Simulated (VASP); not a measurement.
# PaTe (Pm-3m) in VASP: a series of runs

The runs below take PaTe through single point, with PBE+U.

Everything below comes from runs of VASP 6.6.1. Logs are shortened: lines on timing, memory, paths and dates and some standing lists are left out, and cuts for length are marked.

**1. The cell of the first run**

The structure is cubic, space group Pm-3m (No. 221). Conventional cell: a = 3.844 Å, b = 3.844 Å, c = 3.844 Å, α = 90.00°, β = 90.00°, γ = 90.00°. Within 4.4 Å of Pa (site symmetry m-3m) lie 8 Te at 3.33 Å and 6 Pa at 3.84 Å. Within 4.4 Å of Te (site symmetry m-3m) lie 8 Pa at 3.33 Å and 6 Te at 3.84 Å.

**2. Single point, PBE+U, collinear spin**

Input file POSCAR:

```
PaTe
1.0
    3.8439944722      0.0000000000      0.0000000000
    0.0000000000      3.8439944722      0.0000000000
    0.0000000000      0.0000000000      3.8439944722
Pa Te
1 1
Direct
    0.0000000000      0.0000000000      0.0000000000
    0.5000000000      0.5000000000      0.5000000000
```

Input file INCAR.step1:

```
  PREC = Accurate
  ENCUT = 520
  EDIFF = 1E-6
  ISMEAR = 0
  SIGMA = 0.05
  LREAL = F
  LASPH = T
  NELM = 150
  ALGO = Normal
  ISIF = 2
  LWAVE = F
  LCHARG = T
  ISPIN = 2
  MAGMOM = 1.65 0
  LMAXMIX = 6
  LDAU = T
  LDAUTYPE = 2
  LDAUL = 3 -1
  LDAUU = 3 0
  LDAUJ = 0 0
  LDAUPRINT = 1
  GGA = PE
  NBANDS = 20
```

Input file KPOINTS.step1:

```
regular mesh
0
Gamma
  8 8 8
```

Input file INCAR.step2:

```
  PREC = Accurate
  ENCUT = 520
  EDIFF = 1E-6
  ISMEAR = -5
  SIGMA = 0.05
  LREAL = F
  LASPH = T
  NELM = 150
  ALGO = Normal
  ISIF = 2
  LWAVE = F
  LCHARG = F
  ISPIN = 2
  MAGMOM = 1.65 0
  LORBIT = 11
  LMAXMIX = 6
  LDAU = T
  LDAUTYPE = 2
  LDAUL = 3 -1
  LDAUU = 3 0
  LDAUJ = 0 0
  LDAUPRINT = 1
  GGA = PE
  NEDOS = 2001
  ICHARG = 11
```

Input file KPOINTS.step2:

```
regular mesh
0
Gamma
  12 12 12
```

Potentials or basis: VASP PAW PBE potentials, release 64 (Pa, Te).

The run is started by

```sh
$ cat potpaw_PBE.64/Pa/POTCAR potpaw_PBE.64/Te/POTCAR > POTCAR
$ cp INCAR.step1 INCAR
$ cp KPOINTS.step1 KPOINTS
$ mpirun -np 1 vasp_std > vasp.out
$ cp INCAR.step2 INCAR
$ cp KPOINTS.step2 KPOINTS
$ mpirun -np 1 vasp_std > vasp.out
```

OUTCAR:

```text
PREC = Accurate
   ENCUT = 520
   EDIFF = 1E-6
   ISMEAR = -5
   LREAL = F
   LASPH = T
   NELM = 150
   ISIF = 2
   ISPIN = 2
   LORBIT = 11
   GGA = PE
   ICHARG = 11

 ion  position               nearest neighbor table
   1  0.000  0.000  0.000-   2 3.33   2 3.33   2 3.33   2 3.33   2 3.33   2 3.33   2 3.33   2 3.33

   2  0.500  0.500  0.500-   1 3.33   1 3.33   1 3.33   1 3.33   1 3.33   1 3.33   1 3.33   1 3.33

  LATTYP: Found a simple cubic cell.
 ALAT       =     3.8439944722

  Lattice vectors:

 A1 = (   3.8439944722,   0.0000000000,   0.0000000000)
 A2 = (   0.0000000000,   3.8439944722,   0.0000000000)
 A3 = (   0.0000000000,   0.0000000000,   3.8439944722)

Analysis of symmetry for initial positions (statically):
=====================================================================
 Subroutine PRICEL returns:
 Original cell was already a primitive cell.

 Routine SETGRP: Setting up the symmetry group for a
 simple cubic supercell.

 Subroutine GETGRP returns: Found 48 space group operations
 (whereof 48 operations were pure point group operations)
 out of a pool of 48 trial point group operations.

The static configuration has the point symmetry O_h .

Analysis of symmetry for dynamics (positions and initial velocities):
=====================================================================
 Subroutine PRICEL returns:
 Original cell was already a primitive cell.

 Routine SETGRP: Setting up the symmetry group for a
 simple cubic supercell.

 Subroutine GETGRP returns: Found 48 space group operations
 (whereof 48 operations were pure point group operations)
 out of a pool of 48 trial point group operations.

The dynamic configuration has the point symmetry O_h .

Analysis of structural, dynamic, and magnetic symmetry:
=====================================================================
 Subroutine PRICEL returns:
 Original cell was already a primitive cell.

 Routine SETGRP: Setting up the symmetry group for a
 simple cubic supercell.

 Subroutine GETGRP returns: Found 48 space group operations
 (whereof 48 operations were pure point group operations)
 out of a pool of 48 trial point group operations.

The overall configuration has the point symmetry O_h .
[... 180 lines left out ...]
  o =  0.3449  v =  0.0000  0.0000  0.0000 -0.0000  0.6124 -0.0000 -0.7906  0.0000  0.0000  0.0000  0.0000  0.0000  0.0000  0.0000      0.0000  0.0000  0.0000  0.0000  0.0000  0.0000  0.0000  0.0000  0.0000  0.0000  0.0000  0.0000  0.0000  0.0000
  o =  0.3449  v =  0.7906  0.0000  0.6124  0.0000  0.0000 -0.0000  0.0000  0.0000  0.0000  0.0000  0.0000  0.0000  0.0000  0.0000      0.0000  0.0000  0.0000  0.0000  0.0000  0.0000  0.0000  0.0000  0.0000  0.0000  0.0000  0.0000  0.0000  0.0000
  o =  0.3449  v = -0.0000 -0.0000  0.0000 -1.0000 -0.0000  0.0000  0.0000  0.0000  0.0000  0.0000  0.0000  0.0000  0.0000  0.0000      0.0000  0.0000  0.0000  0.0000  0.0000  0.0000  0.0000  0.0000  0.0000  0.0000  0.0000  0.0000  0.0000  0.0000

 number of electron      18.9999999 magnetization       1.3979745

 Free energy of the ion-electron system (eV)
  ---------------------------------------------------
  ext. energy  EPLUGINS =         0.00000000
  ---------------------------------------------------
  free energy    TOTEN  =       -12.27648531 eV

  energy without entropy =      -12.27648531  energy(sigma->0) =      -12.27648531

 E-fermi :  10.3869     XC(G=0): -10.7986

 val. band max:       10.3928718997   @ k =   0.5000   0.3333   0.0000
 cond. band min:      10.3076664987   @ k =   0.1667   0.1667   0.1667
 fundamental gap:     -0.0852054010
 Fermi energy:        10.3869430855

 spin component 1

 k-point     1 :       0.0000    0.0000    0.0000
  band No.  band energies     occupation
      1     -32.7982      1.00000
      2      -8.8758      1.00000
      3      -8.8758      1.00000
      4      -8.8758      1.00000
      5      -2.6090      1.00000
      6       8.2134      1.00000
      7       8.2134      1.00000
      8       8.3138      1.00000
      9       8.3138      1.00000
     10       8.3138      1.00000
     11      11.5237      0.00000
     12      11.5446      0.00000
[... 793 lines left out ...]
      3      -8.7834      1.00000
      4      -8.2678      1.00000
      5      -1.3822      1.00000
      6       5.5591      1.00000
      7       6.5621      1.00000
      8       8.3873      1.00000
      9       9.7278      1.00000
     10      11.5501      0.00000
     11      11.6418      0.00000
     12      11.8240      0.00000
     13      11.9347      0.00000
     14      12.2690      0.00000

 [... further k-points ...]

------------------------ aborting loop because EDIFF is reached ----------------------------------------

  FORCE on cell =-STRESS in cart. coord.  units (eV):
  Direction    XX          YY          ZZ          XY          YZ          ZX
  --------------------------------------------------------------------------------------
  -------------------------------------------------------------------------------------
  Total       -1.6767782     -1.6767782     -1.6767782     -0.0000000      0.0000000     -0.0000000
  in kB      -47.2974736    -47.2974736    -47.2974736     -0.0000000      0.0000000     -0.0000000
  external PRESSURE =     -47.2974736 kB  Pullay stress =       0.0000000 kB

 VOLUME and BASIS-vectors are now :
 -----------------------------------------------------------------------------
  energy-cutoff  :      520.00
  volume of cell :       56.80
      direct lattice vectors                 reciprocal lattice vectors
     3.843994472  0.000000000  0.000000000     0.260146056  0.000000000  0.000000000
     0.000000000  3.843994472  0.000000000     0.000000000  0.260146056  0.000000000
     0.000000000  0.000000000  3.843994472     0.000000000  0.000000000  0.260146056

 POSITION                                       TOTAL-FORCE (eV/Angst)
 -----------------------------------------------------------------------------------
      0.00000      0.00000      0.00000         0.000000      0.000000      0.000000
      1.92200      1.92200      1.92200         0.000000      0.000000      0.000000
 -----------------------------------------------------------------------------------
    total drift:                                0.000000     -0.000000     -0.000000

  FREE ENERGIE OF THE ION-ELECTRON SYSTEM (eV)
  ---------------------------------------------------
  free  energy   TOTEN  =       -12.2764853063 eV

  energy  without entropy=      -12.2764853063  energy(sigma->0) =      -12.27648531

 total charge

# of ion       s       p       d       f       tot
--------------------------------------------------
    1        2.142   5.827   1.227   1.214  10.409
    2        1.339   2.043   0.052   0.000   3.433
--------------------------------------------------
tot          3.481   7.869   1.278   1.214  13.842

 magnetization (x)

# of ion       s       p       d       f       tot
--------------------------------------------------
    1        0.031   0.030   0.126   1.011   1.198
    2       -0.004  -0.043   0.006   0.000  -0.041
--------------------------------------------------
tot          0.027  -0.012   0.131   1.011   1.157
```

OUTCAR.step1:

```text
PREC = Accurate
   ENCUT = 520
   EDIFF = 1E-6
   ISMEAR = 0
   LREAL = F
   LASPH = T
[... 1392 lines left out ...]
 -----------------------------------------------------------------------------------
      0.00000      0.00000      0.00000         0.000000      0.000000      0.000000
      1.92200      1.92200      1.92200         0.000000      0.000000      0.000000
 -----------------------------------------------------------------------------------
    total drift:                               -0.000000     -0.000000     -0.000000

  FREE ENERGIE OF THE ION-ELECTRON SYSTEM (eV)
  ---------------------------------------------------
  free  energy   TOTEN  =       -12.2796832098 eV

  energy  without entropy=      -12.2722158256  energy(sigma->0) =      -12.27594952
```

Wall time 2.8 min (1 thread of Intel Xeon Platinum 8375C at 2.90GHz (Ice Lake), shared host); peak memory 0.28 GiB.

Results:

| Property | Result |
| --- | --- |
| Net moment | 1.40 μB per cell |
| Site moments | Pa +1.20; Te -0.04 μB |
| Valence electrons inside the program's atomic spheres | Pa 10.41; Te 3.43 |

Eigenvalues of the final occupation matrices:
```
    site  spin  trace                         eigenvalues
site 1 f     1   1.12  0.01 0.01 0.01 0.05 0.34 0.34 0.34
site 1 f     2   0.10  0.01 0.01 0.01 0.01 0.01 0.01 0.04
```

Caveat: spin-orbit coupling is left out, which moves the levels of the heavy elements; the U is typed as a test and isn't derived for this compound.

(Part 1 of 2 ends here.)
